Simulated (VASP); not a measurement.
# Si16HW8C in VASP: single point with PBE+D3(BJ)

Aim: the single point of Si16HW8C with PBE+D3(BJ).

Program: VASP 6.6.1. These are calculated values, not measurements. Logs are shortened: lines on timing, memory, paths and dates and some standing lists are left out, and cuts for length are marked.

## (1) The cell of the first run

The cell holds a slab with vacuum, 26 atoms: a = 6.386 Å, b = 6.386 Å, c = 26.586 Å, α = 90.00°, β = 90.00°, γ = 90.00°.

## (2) Single point, PBE+D3(BJ)

File INCAR:

```
SYSTEM = Si16HW8C
PREC = Accurate ; ENCUT = 520
EDIFF = 1E-6 ; ISMEAR = 0
SIGMA = 0.1 ; LREAL = Auto
LASPH = .True. ; NELM = 60
ALGO = Fast ; ISIF = 2
LWAVE = .False. ; LCHARG = .True.
LDIPOL = .True. ; IDIPOL = 3
DIPOL = 0.5 0.5 0.453 ; GGA = PE
IVDW = 12 ; LELF = .True.
LVHAR = .True. ; LVACPOTAV = .True.
NBANDS = 110
```

File KPOINTS:

```
Automatic mesh
0
Gamma
  5 5 1
  0 0 0
```

File POSCAR:

```
Si16HW8C
1.0
    6.3860900455      0.0000000000      0.0000000000
    0.0000000000      6.3860900455      0.0000000000
    0.0000000000      0.0000000000     26.5863474054
Si W C H
16 8 1 1
Direct
    0.5000000000      0.0000000000      0.3197129666
    0.5000000000      0.5000000000      0.3197129666
    0.0000000000      0.0000000000      0.3197129666
    0.0000000000      0.5000000000      0.3197129666
    0.5000000000      0.0000000000      0.4170258763
    0.5000000000      0.5000000000      0.4170258763
    0.0000000000      0.0000000000      0.4170258763
    0.0000000000      0.5000000000      0.4170258763
    0.7500000000      0.7553848593      0.4653151019
    0.7500000000      0.2446151407      0.4653151019
    0.2500000000      0.7477016168      0.4641967799
    0.2500000000      0.2522983832      0.4641967799
    0.7500000000      0.7502530857      0.5644287149
    0.7500000000      0.2497469143      0.5644287149
    0.2500000000      0.7277553215      0.5594695352
    0.2500000000      0.2722446785      0.5594695352
    0.2500000000      0.7500000000      0.3683694214
    0.2500000000      0.2500000000      0.3683694214
    0.7500000000      0.7500000000      0.3683694214
    0.7500000000      0.2500000000      0.3683694214
    0.5024923081      0.5000000000      0.5139405514
    0.4962236402      0.0000000000      0.5135113061
   -0.0024923081      0.5000000000      0.5139405514
    0.0037763598      0.0000000000      0.5135113061
    0.2500000000      0.0000000000      0.5819595333
    0.2500000000      0.0000000000      0.6234671464
```

Potentials or basis: VASP PAW PBE potentials, release 64 (Si, W_sv, C, H).

On the command line:

```console
cat potpaw_PBE.64/Si/POTCAR potpaw_PBE.64/W_sv/POTCAR potpaw_PBE.64/C/POTCAR potpaw_PBE.64/H/POTCAR > POTCAR
mpirun -np 1 vasp_std > vasp.out
```

OUTCAR:

```text
SYSTEM = Si16HW8C
   PREC = Accurate
   ENCUT = 520
   EDIFF = 1E-6
   ISMEAR = 0
   LREAL = Auto
   LASPH = .True.
   NELM = 60
   ISIF = 2
   GGA = PE
   IVDW = 12
 IVDW          = 12

 ion  position               nearest neighbor table
   1  0.500  0.000  0.320-   5 2.59  17 2.60  18 2.60  19 2.60  20 2.60
   2  0.500  0.500  0.320-   6 2.59  17 2.60  18 2.60  19 2.60  20 2.60
   3  0.000  0.000  0.320-   7 2.59  17 2.60  18 2.60  19 2.60  20 2.60
   4  0.000  0.500  0.320-   8 2.59  17 2.60  18 2.60  19 2.60  20 2.60
   5  0.500  0.000  0.417-  22 2.57  10 2.58   9 2.58   1 2.59  12 2.59  11 2.59  18 2.60  19 2.60
                            20 2.60  17 2.60
   6  0.500  0.500  0.417-  11 2.57  12 2.57  21 2.58   2 2.59  18 2.60  19 2.60  20 2.60  17 2.60
                            10 2.62   9 2.62
   7  0.000  0.000  0.417-  24 2.57  10 2.58   9 2.58   3 2.59  12 2.59  11 2.59  18 2.60  19 2.60
                            20 2.60  17 2.60
   8  0.000  0.500  0.417-  11 2.57  12 2.57  23 2.58   4 2.59  18 2.60  19 2.60  20 2.60  17 2.60
                            10 2.62   9 2.62
   9  0.750  0.755  0.465-   5 2.58   7 2.58  19 2.58  22 2.59  24 2.59  23 2.61  21 2.61   8 2.62
                             6 2.62  13 2.64  10 3.12
  10  0.750  0.245  0.465-   5 2.58   7 2.58  20 2.58  22 2.59  24 2.59  23 2.61  21 2.61   8 2.62
                             6 2.62  14 2.64   9 3.12
  11  0.250  0.748  0.464-  15 2.54  17 2.55   6 2.57   8 2.57   7 2.59   5 2.59  22 2.61  24 2.61
                            23 2.62  21 2.62
  12  0.250  0.252  0.464-  16 2.54  18 2.55   6 2.57   8 2.57   7 2.59   5 2.59  22 2.61  24 2.61
                            23 2.62  21 2.62
  13  0.750  0.750  0.564-  21 2.62  23 2.62   9 2.64  22 2.65  24 2.65
  14  0.750  0.250  0.564-  21 2.62  23 2.62  10 2.64  22 2.65  24 2.65
  15  0.250  0.728  0.559-  25 1.84  23 2.49  21 2.49  11 2.54  24 2.64  22 2.64  16 2.91
  16  0.250  0.272  0.559-  25 1.84  23 2.49  21 2.49  12 2.54  24 2.64  22 2.64  15 2.91
  17  0.250  0.750  0.368-  11 2.55   2 2.60   3 2.60   4 2.60   1 2.60   6 2.60   7 2.60   8 2.60
                             5 2.60  18 3.19  19 3.19  18 3.19  19 3.19
  18  0.250  0.250  0.368-  12 2.55   2 2.60   3 2.60   4 2.60   1 2.60   6 2.60   7 2.60   8 2.60
                             5 2.60  17 3.19  20 3.19  17 3.19  20 3.19
  19  0.750  0.750  0.368-   9 2.58   2 2.60   3 2.60   4 2.60   1 2.60   6 2.60   7 2.60   8 2.60
                             5 2.60  17 3.19  20 3.19  20 3.19  17 3.19
  20  0.750  0.250  0.368-  10 2.58   2 2.60   3 2.60   4 2.60   1 2.60   6 2.60   7 2.60   8 2.60
                             5 2.60  18 3.19  19 3.19  19 3.19  18 3.19
  21  0.502  0.500  0.514-  15 2.49  16 2.49   6 2.58   9 2.61  10 2.61  11 2.62  12 2.62  13 2.62
                            14 2.62  23 3.16  22 3.19  22 3.19  23 3.22
  22  0.496  0.000  0.514-  25 2.41   5 2.57  10 2.59   9 2.59  12 2.61  11 2.61  16 2.64  15 2.64
                            14 2.65  13 2.65  24 3.14  21 3.19  21 3.19  24 3.24
  23  0.998  0.500  0.514-  15 2.49  16 2.49   8 2.58   9 2.61  10 2.61  11 2.62  12 2.62  13 2.62
                            14 2.62  21 3.16  24 3.19  24 3.19  21 3.22
  24  0.004  0.000  0.514-  25 2.41   7 2.57  10 2.59   9 2.59  12 2.61  11 2.61  16 2.64  15 2.64
                            14 2.65  13 2.65  22 3.14  23 3.19  23 3.19  22 3.24
  25  0.250  0.000  0.582-  26 1.10  16 1.84  15 1.84  24 2.41  22 2.41
  26  0.250  0.000  0.623-  25 1.10

  LATTYP: Found a simple tetragonal cell.
 ALAT       =     6.3860900455
 C/A-ratio  =     4.1631651317

  Lattice vectors:

 A1 = (   6.3860900455,   0.0000000000,   0.0000000000)
 A2 = (   0.0000000000,   6.3860900455,   0.0000000000)
 A3 = (   0.0000000000,   0.0000000000,  26.5863474054)

Analysis of symmetry for initial positions (statically):
=====================================================================
 Subroutine PRICEL returns:
 Original cell was already a primitive cell.

 Routine SETGRP: Setting up the symmetry group for a
 simple tetragonal supercell.

 Subroutine GETGRP returns: Found  4 space group operations
 (whereof  2 operations were pure point group operations)
 out of a pool of 16 trial point group operations.

The static configuration has the point symmetry C_1h.
 The point group associated with its full space group is C_2v.

Analysis of symmetry for dynamics (positions and initial velocities):
=====================================================================
 Subroutine PRICEL returns:
 Original cell was already a primitive cell.

 Routine SETGRP: Setting up the symmetry group for a
 simple tetragonal supercell.

 Subroutine GETGRP returns: Found  4 space group operations
 (whereof  2 operations were pure point group operations)
 out of a pool of 16 trial point group operations.

The dynamic configuration has the point symmetry C_1h.
 The point group associated with its full space group is C_2v.

 Subroutine INISYM returns: Found  4 space group operations
 (whereof  2 operations are pure point group operations),
 and found     1 'primitive' translations

----------------------------------------------------------------------------------------

                                     Primitive cell

[... 68 lines left out ...]

 KPOINTS: Automatic mesh

Automatic generation of k-mesh.
 Grid dimensions read from file:
 generate k-points for:    5    5    1

 Generating k-lattice:

  Cartesian coordinates                     Fractional coordinates (reciprocal lattice)
     0.031318068  0.000000000  0.000000000     0.200000000  0.000000000  0.000000000
     0.000000000  0.031318068  0.000000000     0.000000000  0.200000000  0.000000000
     0.000000000  0.000000000  0.037613290     0.000000000  0.000000000  1.000000000

  Length of vectors
     0.031318068  0.031318068  0.037613290

  Shift w.r.t. Gamma in fractional coordinates (k-lattice)
     0.000000000  0.000000000  0.000000000

 Subroutine IBZKPT returns following result:
 ===========================================

 Found      9 irreducible k-points:

 Following reciprocal coordinates:
            Coordinates               Weight
  0.000000  0.000000  0.000000      1.000000
  0.200000  0.000000  0.000000      2.000000
  0.000000  0.200000  0.000000      2.000000
  0.400000  0.000000  0.000000      2.000000
  0.000000  0.400000  0.000000      2.000000
  0.200000  0.200000  0.000000      4.000000
  0.400000  0.200000  0.000000      4.000000
 -0.200000  0.400000  0.000000      4.000000
  0.400000  0.400000  0.000000      4.000000
   k-points           NKPTS =      9   k-points in BZ     NKDIM =      9   number of bands    NBANDS=    110
   number of dos      NEDOS =    301   number of ions     NIONS =     26
   total plane-waves  NPLWV = 460800
   dimension x,y,z NGX =    48 NGY =   48 NGZ =  200
   dimension x,y,z NGXF=    96 NGYF=   96 NGZF=  400
   ions per type =              16   8   1   1
   NGX,Y,Z   is equivalent  to a cutoff of  12.50, 12.50, 12.51 a.u.
   NGXF,Y,Z  is equivalent  to a cutoff of  24.99, 24.99, 25.01 a.u.
 SYSTEM =  Si16HW8C
   PREC   = accura    normal or accurate (medium, high low for compatibility)
   ISTART =      0    job   : 0-new  1-cont  2-samecut
   ICHARG =      2    charge: 1-file 2-atom 10-const
   ISPIN  =      1    spin polarized calculation?
   LNONCOLLINEAR =      F non collinear calculations
   LSORBIT =      F    spin-orbit coupling
   LASPH  =      T    aspherical Exc in radial PAW
   ENCUT  =  520.0 eV  38.22 Ry    6.18 a.u.  11.87 11.87 49.43*2*pi/ulx,y,z
   NELM   =     60;   NELMIN=  2; NELMDL= -5     # of ELM steps
   EDIFF  = 0.1E-05   stopping-criterion for ELM
   LREAL  =      T    real-space projection
   EDIFFG = 0.1E-04   stopping-criterion for IOM
   NSW    =      0    number of steps for IOM
   IBRION =     -1    ionic relax: 0-MD 1-quasi-New 2-CG
   NFREE  =      0    steps in history (QN), initial steepest desc. (CG)
   ISIF   =      2    stress and relaxation
   ISYM   =      2    0-nonsym 1-usesym 2-fastsym
   POTIM  = 0.5000    time-step for ionic-motion
   TEBEG  =    0.0;   TEEND  =   0.0 temperature during run
   PSTRESS=    0.0 pullay stress
   NELECT =     181.0000    total number of electrons
   NUPDOWN=      -1.0000    fix difference up-down
   EMIN   =  10.00;   EMAX   =-10.00  energy-range for DOS
   EFERMI =   0.00;   METHOD = LEGACY
   ISMEAR =     0;   SIGMA  =   0.10  broadening in eV -4-tet -1-fermi 0-gaus
   EFERMI_NEDOS =   21; number of points for ismear=-14 and -15
   IALGO  =     68    algorithm
   IMIX   =      4    mixing-type and parameters
     AMIX     =   0.40;   BMIX     =  1.00
     AMIX_MAG =   1.60;   BMIX_MAG =  1.00
  volume/ion in A,a.u.               =      41.70       281.42
  Fermi-wavevector in a.u.,A,eV,Ry     =   0.901415  1.703427 11.055400  0.812549
  Thomas-Fermi vector in A             =   2.024493
   LORBIT       =      0    0 simple, 1 ext, 2 COOP (PROOUT), +10 PAW based schemes
   GGA     = PE    functional components
   LHFCALC =     F    Hartree Fock is set to
   AEXX    =    0.0000 exact exchange contribution
   IVDW    =    12    specifies the selected vdW correction
   LEPSILON=     F    determine dielectric tensor
   LRPA    =     F    only Hartree local field effects (RPA)
 non-spin polarized calculation
 RMM-DIIS sequential band-by-band and
 Gauss-broadening in eV      SIGMA  =   0.10
  energy-cutoff  :      520.00
  volume of cell :     1084.25
 maximum number of plane-waves:     29234
   NGX = 23   NGY = 23   NGZ = 99

 dipolmoment           0.000000      0.000000      0.117602 electrons x Angstroem

 number of electron     180.9999996 magnetization

 dipolmoment           0.000000      0.000000     -0.098326 electrons x Angstroem

 Free energy of the ion-electron system (eV)
  ---------------------------------------------------
  ext. energy  EPLUGINS =         0.00000000
  ---------------------------------------------------
  free energy    TOTEN  =      -198.12608595 eV

  energy without entropy =     -198.05059489  energy(sigma->0) =     -198.08834042

 E-fermi :   0.5847     XC(G=0):  -4.6022

 val. band max:        0.5672408053   @ k =   0.0000   0.2000   0.0000
 cond. band min:       0.6298852784   @ k =   0.0000   0.4000   0.0000
 fundamental gap:      0.0626444732
 Fermi energy:         0.5846853248

 k-point     1 :       0.0000    0.0000    0.0000
  band No.  band energies     occupation
      1     -73.2085      2.00000
      2     -73.2001      2.00000
      3     -73.0745      2.00000
      4     -73.0662      2.00000
      5     -73.0662      2.00000
      6     -73.0581      2.00000
[... 934 lines left out ...]
    101       2.2653      0.00000
    102       3.0621      0.00000
 [bands above 102 left out]

------------------------ aborting loop because EDIFF is reached ----------------------------------------

 Edisp (eV)  -10.12065

 E8    (eV) :    -4.7226

  FORCE on cell =-STRESS in cart. coord.  units (eV):
  Direction    XX          YY          ZZ          XY          YZ          ZX
  --------------------------------------------------------------------------------------
  -------------------------------------------------------------------------------------
  Total      -3.02567    -1.67079    -1.50353     0.00000     0.00000     0.00000
  in kB      -4.47098    -2.46889    -2.22175     0.00000     0.00000     0.00000
  external pressure =       -3.05 kB  Pullay stress =        0.00 kB

 VOLUME and BASIS-vectors are now :
 -----------------------------------------------------------------------------
  energy-cutoff  :      520.00
  volume of cell :     1084.25
      direct lattice vectors                 reciprocal lattice vectors
     6.386090045  0.000000000  0.000000000     0.156590338  0.000000000  0.000000000
     0.000000000  6.386090045  0.000000000     0.000000000  0.156590338  0.000000000
     0.000000000  0.000000000 26.586347405     0.000000000  0.000000000  0.037613290

 POSITION                                       TOTAL-FORCE (eV/Angst)
 -----------------------------------------------------------------------------------
      3.19305      0.00000      8.50000         0.022339      0.000000      0.138262
      3.19305      3.19305      8.50000         0.051941      0.000000      0.110344
      0.00000      0.00000      8.50000        -0.022339      0.000000      0.138262
      0.00000      3.19305      8.50000        -0.051941      0.000000      0.110344
      3.19305      0.00000     11.08719        -0.003211      0.000000     -0.205918
      3.19305      3.19305     11.08719         0.115254      0.000000     -0.123067
[... 18 lines left out ...]
      1.59652      0.00000     15.47218        -0.000000      0.000000     -0.000082
      1.59652      0.00000     16.57571        -0.000000      0.000000      0.012415
 -----------------------------------------------------------------------------------
    total drift:                               -0.000000     -0.000000     -0.039373

  FREE ENERGIE OF THE ION-ELECTRON SYSTEM (eV)
  ---------------------------------------------------
  free  energy   TOTEN  =      -208.2467309712 eV

  energy  without entropy=     -208.1712399107  energy(sigma->0) =     -208.20898544

 vacuum level on the upper side and lower side of the slab         4.692         5.128
```

Wall time 73 min (1 thread of Oxide Virtual Turin-like, shared host); peak memory 1.3 GiB.

Results:

| Item | Value |
| --- | --- |
| Free energy | -208.2467 eV |
| Largest force | 0.206 eV/Å |
| Band gap on the k mesh | zero (an odd number of electrons rules out a gap without spin polarisation) |
| Dispersion energy per atom | -0.389 eV |

Forces on the atoms (eV/Å):
```
Si   0.022  0.000  0.138
Si   0.052  0.000  0.110
Si  -0.022  0.000  0.138
Si  -0.052  0.000  0.110
Si  -0.003  0.000 -0.206
Si   0.115  0.000 -0.123
Si   0.003  0.000 -0.206
Si  -0.115  0.000 -0.123
Si   0.000  0.001 -0.001
Si   0.000 -0.001 -0.001
Si   0.000  0.000 -0.001
Si   0.000  0.000 -0.001
Si   0.000 -0.002  0.016
Si   0.000  0.002  0.016
Si   0.000  0.009  0.015
Si   0.000 -0.009  0.015
W    0.000  0.007  0.056
W    0.000 -0.007  0.056
W    0.000 -0.110  0.008
W    0.000  0.110  0.008
W    0.010  0.000 -0.007
W    0.004  0.000 -0.012
W   -0.010  0.000 -0.007
W   -0.004  0.000 -0.012
C    0.000  0.000  0.000
H    0.000  0.000  0.012
```

Levels at points of the mesh, in eV from the Fermi level:
```csv
k point,band 87,band 88,band 89,band 90,band 91,band 92,band 93,band 94,band 95,band 96
"(0.00, 0.00, 0.00)",-0.26,-0.25,-0.13,-0.10,-0.09,0.21,0.57,0.66,0.88,0.98
```

Caveat: spin-orbit coupling is left out, which moves the levels of the heavy elements; an odd number of electrons without spin polarisation forces a metal; a magnetic or distorted state may lie lower.

The gap in the log of VASP goes by the Fermi energy; the results here count the filled bands.